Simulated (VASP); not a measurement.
# K (C2/m) in VASP: single point with PBE

Aim: the single point of K with PBE.

Everything below comes from runs of VASP 6.6.1. Logs are shortened: lines on timing, memory, paths and dates and some standing lists are left out, and cuts for length are marked.

## Step 1: The cell of the first run

Symmetry: C2/m, No. 12, monoclinic system. The conventional cell has a = 15.944 Å, b = 4.481 Å, c = 4.781 Å, α = 90.00°, β = 102.69°, γ = 90.00°. Within 5.4 Å of K (site symmetry m) lie 8 K at 4.13 to 4.78 Å.

## Step 2: Single point, PBE (strained and its atoms moved)

INCAR

```
SYSTEM = K
PREC = Accurate
ENCUT = 520
EDIFF = 1E-7
ISMEAR = 0
SIGMA = 0.1
LREAL = .FALSE.
LASPH = .TRUE.
NELM = 100
ALGO = Fast
ISIF = 2
LWAVE = .FALSE.
LCHARG = .FALSE.
GGA = PE
NBANDS = 16
```

KPOINTS

```
regular mesh
0
G
  12 12 12
  0 0 0
```

POSCAR

```
K
1.0
   -2.0516846092      2.2407448988      7.7035823549
    2.7260892604     -2.2407448988      7.8886660552
    2.0516846092      2.2407448988     -7.7035823549
K
2
Direct
    0.2561552608      0.7306477067      0.4744924459
    0.4938447392      0.5193522933      0.0255075541
```

Potentials or basis: VASP PAW PBE potentials, release 64 (K_sv).

Launch:

```bash
$ cat potpaw_PBE.64/K_sv/POTCAR > POTCAR
$ mpirun -np 1 vasp_std > vasp.out
```

OUTCAR:

```text
SYSTEM = K
   PREC = Accurate
   ENCUT = 520
   EDIFF = 1E-7
   ISMEAR = 0
   LREAL = .FALSE.
   LASPH = .TRUE.
   NELM = 100
   ISIF = 2
   GGA = PE

 ion  position               nearest neighbor table
   1  0.256  0.731  0.474-
   2  0.494  0.519  0.026-

  LATTYP: Found a base centered monoclinic cell.
 ALAT       =    15.9442266459
 B/A-ratio  =     0.2810728859
 C/A-ratio  =     0.2998801737
 COS(beta)  =    -0.2197592294

  Lattice vectors:

 A1 = (   2.0516846092,   2.2407448988,  -7.7035823549)
 A2 = (   2.0516846092,  -2.2407448988,  -7.7035823549)
 A3 = (  -4.7777738696,   0.0000000000,  -0.1850837003)

Analysis of symmetry for initial positions (statically):
=====================================================================
 Subroutine PRICEL returns:
 Original cell was already a primitive cell.

 Routine SETGRP: Setting up the symmetry group for a
 base centered monoclinic supercell.

 Subroutine GETGRP returns: Found  4 space group operations
 (whereof  2 operations were pure point group operations)
 out of a pool of  4 trial point group operations.

The static configuration has the point symmetry C_1h.
 The point group associated with its full space group is C_2h.

Analysis of symmetry for dynamics (positions and initial velocities):
=====================================================================
 Subroutine PRICEL returns:
 Original cell was already a primitive cell.

 Routine SETGRP: Setting up the symmetry group for a
 base centered monoclinic supercell.

 Subroutine GETGRP returns: Found  4 space group operations
 (whereof  2 operations were pure point group operations)
 out of a pool of  4 trial point group operations.

The dynamic configuration has the point symmetry C_1h.
 The point group associated with its full space group is C_2h.

 Subroutine INISYM returns: Found  4 space group operations
 (whereof  2 operations are pure point group operations),
 and found     1 'primitive' translations

----------------------------------------------------------------------------------------

                                     Primitive cell

  volume of cell :     166.6474

  direct lattice vectors                    reciprocal lattice vectors
    -2.051684609  2.240744899  7.703582355    -0.002488640  0.223140082  0.064242072
     2.726089260 -2.240744899  7.888666055     0.207165139  0.000000000  0.055174010
     2.051684609  2.240744899 -7.703582355     0.209653780  0.223140082 -0.009068063

  length of vectors
     8.281034267  8.641964620  8.281034267     0.232216996  0.214386488  0.306314272

  position of ions in fractional coordinates (direct lattice)
     0.256155261  0.730647707  0.474492446
     0.493844739  0.519352293  0.025507554

  ion indices of the primitive-cell ions
   primitive index   ion index
                 1           1
                 2           2

----------------------------------------------------------------------------------------

 KPOINTS: regular mesh

Automatic generation of k-mesh.
 Grid dimensions read from file:
 generate k-points for:   12   12   12

 Generating k-lattice:

  Cartesian coordinates                     Fractional coordinates (reciprocal lattice)
    -0.000207387  0.018595007  0.005353506     0.083333333 -0.000000000  0.000000000
     0.017263762  0.000000000  0.004597834     0.000000000  0.083333333  0.000000000
     0.017471148  0.018595007 -0.000755672    -0.000000000  0.000000000  0.083333333

  Length of vectors
     0.019351416  0.017865541  0.025526189

  Shift w.r.t. Gamma in fractional coordinates (k-lattice)
     0.000000000  0.000000000  0.000000000

 Subroutine IBZKPT returns following result:
 ===========================================

 Found    476 irreducible k-points:

 Following reciprocal coordinates:
            Coordinates               Weight
  0.000000  0.000000  0.000000      1.000000
  0.083333 -0.000000  0.000000      4.000000
  0.166667  0.000000  0.000000      4.000000
  0.250000  0.000000  0.000000      4.000000
  0.333333  0.000000  0.000000      4.000000
  0.416667  0.000000  0.000000      4.000000
[... 16 lines left out ...]
  0.250000  0.166667 -0.000000      4.000000
  0.333333  0.166667  0.000000      4.000000
 [... further k-points ...]
   k-points           NKPTS =    476   k-points in BZ     NKDIM =    476   number of bands    NBANDS=     16
   number of dos      NEDOS =    301   number of ions     NIONS =      2
   total plane-waves  NPLWV = 262144
   dimension x,y,z NGX =    64 NGY =   64 NGZ =   64
   dimension x,y,z NGXF=   128 NGYF=  128 NGZF=  128
   ions per type =               2
   NGX,Y,Z   is equivalent  to a cutoff of  12.85, 12.31, 12.85 a.u.
   NGXF,Y,Z  is equivalent  to a cutoff of  25.70, 24.62, 25.70 a.u.
 SYSTEM =  K
   PREC   = accura    normal or accurate (medium, high low for compatibility)
   ISTART =      0    job   : 0-new  1-cont  2-samecut
   ICHARG =      2    charge: 1-file 2-atom 10-const
   ISPIN  =      1    spin polarized calculation?
   LNONCOLLINEAR =      F non collinear calculations
   LSORBIT =      F    spin-orbit coupling
   LASPH  =      T    aspherical Exc in radial PAW
   ENCUT  =  520.0 eV  38.22 Ry    6.18 a.u.  15.40 16.07 15.40*2*pi/ulx,y,z
   NELM   =    100;   NELMIN=  2; NELMDL= -5     # of ELM steps
   EDIFF  = 0.1E-06   stopping-criterion for ELM
   LREAL  =      F    real-space projection
   EDIFFG = 0.1E-05   stopping-criterion for IOM
   NSW    =      0    number of steps for IOM
   IBRION =     -1    ionic relax: 0-MD 1-quasi-New 2-CG
   NFREE  =      0    steps in history (QN), initial steepest desc. (CG)
   ISIF   =      2    stress and relaxation
   ISYM   =      2    0-nonsym 1-usesym 2-fastsym
   POTIM  = 0.5000    time-step for ionic-motion
   TEBEG  =    0.0;   TEEND  =   0.0 temperature during run
   PSTRESS=    0.0 pullay stress
   NELECT =      18.0000    total number of electrons
   NUPDOWN=      -1.0000    fix difference up-down
   EMIN   =  10.00;   EMAX   =-10.00  energy-range for DOS
   EFERMI =   0.00;   METHOD = LEGACY
   ISMEAR =     0;   SIGMA  =   0.10  broadening in eV -4-tet -1-fermi 0-gaus
   EFERMI_NEDOS =   21; number of points for ismear=-14 and -15
   IALGO  =     68    algorithm
   IMIX   =      4    mixing-type and parameters
     AMIX     =   0.40;   BMIX     =  1.00
     AMIX_MAG =   1.60;   BMIX_MAG =  1.00
  volume/ion in A,a.u.               =      83.32       562.30
  Fermi-wavevector in a.u.,A,eV,Ry     =   0.779650  1.473324  8.270351  0.607854
  Thomas-Fermi vector in A             =   1.882798
   LORBIT       =      0    0 simple, 1 ext, 2 COOP (PROOUT), +10 PAW based schemes
   GGA     = PE    functional components
   LHFCALC =     F    Hartree Fock is set to
   AEXX    =    0.0000 exact exchange contribution
   IVDW    =     0    specifies the selected vdW correction
   LEPSILON=     F    determine dielectric tensor
   LRPA    =     F    only Hartree local field effects (RPA)
 non-spin polarized calculation
 RMM-DIIS sequential band-by-band and
 Gauss-broadening in eV      SIGMA  =   0.10
  energy-cutoff  :      520.00
  volume of cell :      166.65
 maximum number of plane-waves:      4517
 NGX is ok and might be reduce to    64
   NGX = 31   NGY = 33   NGZ = 31

 number of electron      17.9999999 magnetization

 Free energy of the ion-electron system (eV)
  ---------------------------------------------------
  ext. energy  EPLUGINS =         0.00000000
  ---------------------------------------------------
  free energy    TOTEN  =        -1.93175959 eV

  energy without entropy =       -1.92368996  energy(sigma->0) =       -1.92772478

 E-fermi :  -0.3464     XC(G=0):  -5.3450

 val. band max:       -0.3469189277   @ k =   0.2500  -0.3333   0.2500
 cond. band min:      -0.3464193536   @ k =   0.3333   0.0000   0.3333
 fundamental gap:      0.0004995741
 Fermi energy:        -0.3464438100

 k-point     1 :       0.0000    0.0000    0.0000
  band No.  band energies     occupation
      1     -32.6634      2.00000
      2     -32.6579      2.00000
      3     -16.1948      2.00000
      4     -16.1226      2.00000
      5     -16.1174      2.00000
      6     -16.1115      2.00000
[... 8 lines left out ...]
     15       4.0630      0.00000
     16       4.0797      0.00000

 k-point     2 :       0.0833   -0.0000    0.0000
  band No.  band energies     occupation
      1     -32.6632      2.00000
      2     -32.6578      2.00000
      3     -16.1937      2.00000
      4     -16.1224      2.00000
      5     -16.1173      2.00000
      6     -16.1157      2.00000
[... 8 lines left out ...]
     15       4.0361      0.00000
     16       4.0890      0.00000

 k-point     3 :       0.1667    0.0000    0.0000
  band No.  band energies     occupation
      1     -32.6627      2.00000
      2     -32.6575      2.00000
      3     -16.1906      2.00000
      4     -16.1275      2.00000
      5     -16.1234      2.00000
      6     -16.1213      2.00000
[... 8 lines left out ...]
     15       3.7624      0.00000
     16       4.1026      0.00000

 k-point     4 :       0.2500    0.0000    0.0000
  band No.  band energies     occupation
      1     -32.6619      2.00000
      2     -32.6570      2.00000
      3     -16.1863      2.00000
      4     -16.1425      2.00000
      5     -16.1356      2.00000
      6     -16.1205      2.00000
[... 8 lines left out ...]
     15       3.6658      0.00000
     16       4.0431      0.00000

 k-point     5 :       0.3333    0.0000    0.0000
  band No.  band energies     occupation
      1     -32.6611      2.00000
      2     -32.6566      2.00000
      3     -16.1823      2.00000
      4     -16.1573      2.00000
      5     -16.1476      2.00000
      6     -16.1195      2.00000
[... 8 lines left out ...]
     15       3.6939      0.00000
     16       3.9226      0.00000

 k-point     6 :       0.4167    0.0000    0.0000
  band No.  band energies     occupation
      1     -32.6605      2.00000
      2     -32.6563      2.00000
      3     -16.1799      2.00000
      4     -16.1683      2.00000
      5     -16.1554      2.00000
      6     -16.1185      2.00000
[... 8 lines left out ...]
     15       3.6873      0.00000
     16       3.8137      0.00000

 k-point     7 :       0.5000    0.0000    0.0000
  band No.  band energies     occupation
      1     -32.6603      2.00000
      2     -32.6562      2.00000
      3     -16.1794      2.00000
      4     -16.1724      2.00000
      5     -16.1578      2.00000
      6     -16.1179      2.00000
[... 8 lines left out ...]
     15       3.7160      0.00000
     16       3.7399      0.00000

 k-point     8 :       0.0000    0.0833    0.0000
  band No.  band energies     occupation
      1     -32.6633      2.00000
      2     -32.6579      2.00000
      3     -16.1944      2.00000
      4     -16.1251      2.00000
      5     -16.1188      2.00000
      6     -16.1113      2.00000
[... 8 lines left out ...]
     15       3.7396      0.00000
     16       4.3664      0.00000

 k-point     9 :       0.0833    0.0833    0.0000
  band No.  band energies     occupation
      1     -32.6631      2.00000
      2     -32.6577      2.00000
      3     -16.1931      2.00000
      4     -16.1248      2.00000
      5     -16.1185      2.00000
      6     -16.1158      2.00000
[... 8 lines left out ...]
     15       3.6608      0.00000
     16       4.1484      0.00000
[... 172 lines left out ...]
 k-point    19 :      -0.0833    0.0833   -0.0000
  band No.  band energies     occupation
      1     -32.6631      2.00000
      2     -32.6577      2.00000
      3     -16.1935      2.00000
      4     -16.1249      2.00000
      5     -16.1186      2.00000
      6     -16.1154      2.00000
[... 8 lines left out ...]
     15       3.6940      0.00000
     16       4.2128      0.00000

 k-point    20 :       0.0000    0.1667   -0.0000
  band No.  band energies     occupation
      1     -32.6631      2.00000
      2     -32.6578      2.00000
      3     -16.1934      2.00000
      4     -16.1313      2.00000
      5     -16.1227      2.00000
      6     -16.1110      2.00000
[... 8 lines left out ...]
     15       3.5728      0.00000
     16       4.4132      0.00000

 k-point    21 :       0.0833    0.1667    0.0000
  band No.  band energies     occupation
      1     -32.6628      2.00000
      2     -32.6577      2.00000
      3     -16.1921      2.00000
      4     -16.1311      2.00000
      5     -16.1222      2.00000
      6     -16.1157      2.00000
[... 8 lines left out ...]
     15       3.4904      0.00000
     16       4.1488      0.00000

 k-point    22 :       0.1667    0.1667   -0.0000
  band No.  band energies     occupation
      1     -32.6623      2.00000
      2     -32.6574      2.00000
      3     -16.1889      2.00000
      4     -16.1306      2.00000
      5     -16.1272      2.00000
      6     -16.1221      2.00000
[... 8 lines left out ...]
     15       3.2590      0.00000
     16       3.9134      0.00000

 k-point    23 :       0.2500    0.1667   -0.0000
  band No.  band energies     occupation
      1     -32.6615      2.00000
      2     -32.6570      2.00000
      3     -16.1847      2.00000
      4     -16.1423      2.00000
      5     -16.1350      2.00000
      6     -16.1284      2.00000
[... 8 lines left out ...]
     15       3.2471      0.00000
     16       3.8903      0.00000

 k-point    24 :       0.3333    0.1667    0.0000
  band No.  band energies     occupation
      1     -32.6607      2.00000
      2     -32.6565      2.00000
      3     -16.1809      2.00000
      4     -16.1569      2.00000
      5     -16.1469      2.00000
      6     -16.1276      2.00000
[... 8 lines left out ...]
     15       3.4508      0.00000
     16       3.6531      0.00000

 [... further k-points ...]

------------------------ aborting loop because EDIFF is reached ----------------------------------------

  FORCE on cell =-STRESS in cart. coord.  units (eV):
  Direction    XX          YY          ZZ          XY          YZ          ZX
  --------------------------------------------------------------------------------------
  -------------------------------------------------------------------------------------
  Total       -0.4207634     -0.1831435      0.1600441     -0.0000000      0.0000000     -0.1927731
  in kB       -4.0452942     -1.7607736      1.5386920     -0.0000000      0.0000000     -1.8533547
  external PRESSURE =      -1.4224586 kB  Pullay stress =       0.0000000 kB

 VOLUME and BASIS-vectors are now :
 -----------------------------------------------------------------------------
  energy-cutoff  :      520.00
  volume of cell :      166.65
      direct lattice vectors                 reciprocal lattice vectors
    -2.051684609  2.240744899  7.703582355    -0.002488640  0.223140082  0.064242072
     2.726089260 -2.240744899  7.888666055     0.207165139  0.000000000  0.055174010
     2.051684609  2.240744899 -7.703582355     0.209653780  0.223140082 -0.009068063

 POSITION                                       TOTAL-FORCE (eV/Angst)
 -----------------------------------------------------------------------------------
      2.43977      0.00000      4.08186         0.057295      0.000000     -0.080533
      0.45492      0.00000      7.70487        -0.057295     -0.000000      0.080533
 -----------------------------------------------------------------------------------
    total drift:                                0.000000      0.000000     -0.000000

  FREE ENERGIE OF THE ION-ELECTRON SYSTEM (eV)
  ---------------------------------------------------
  free  energy   TOTEN  =        -1.9317595920 eV

  energy  without entropy=       -1.9236899583  energy(sigma->0) =       -1.92772478
```

It took 1.6 h on 1 thread of Intel Xeon Platinum 8259CL at 2.50GHz (Skylake/Cascade Lake), shared host; peak memory 1.3 GiB.

Results:

| Item | Value |
| --- | --- |
| Free energy | -1.9318 eV |
| Pressure | -0.1 GPa |
| Largest force | 0.099 eV/Å |
| Band gap on the k mesh | zero (bands 9 and 10 overlap by 2.50 eV) |

Forces on the atoms (eV/Å):
```
K    0.057  0.000 -0.081
K   -0.057  0.000  0.081
```

Stress tensor (GPa, compression positive):
```
-0.40  0.00 -0.19
 0.00 -0.18  0.00
-0.19  0.00  0.15
```

Levels at points of the mesh, in eV from the Fermi level:
```tsv
k point	band 7	band 8	band 9	band 10	band 11	band 12
(0.00, 0.00, 0.00)	-15.76	-15.76	-2.00	0.46	0.61	2.98
(0.50, 0.00, 0.00)	-15.77	-15.76	0.02	0.20	1.08	1.30
(0.00, 0.50, 0.00)	-15.76	-15.76	-0.35	-0.03	1.11	1.36
(0.50, 0.50, 0.00)	-15.78	-15.77	1.25	1.32	1.67	1.78
(0.50, 0.00, 0.50)	-15.77	-15.76	-0.12	0.06	0.76	0.86
(0.50, 0.50, 0.50)	-15.77	-15.76	-1.37	-1.25	2.38	2.63
```

Caveat: the cell differs from its parent crystal (strained and its atoms moved).
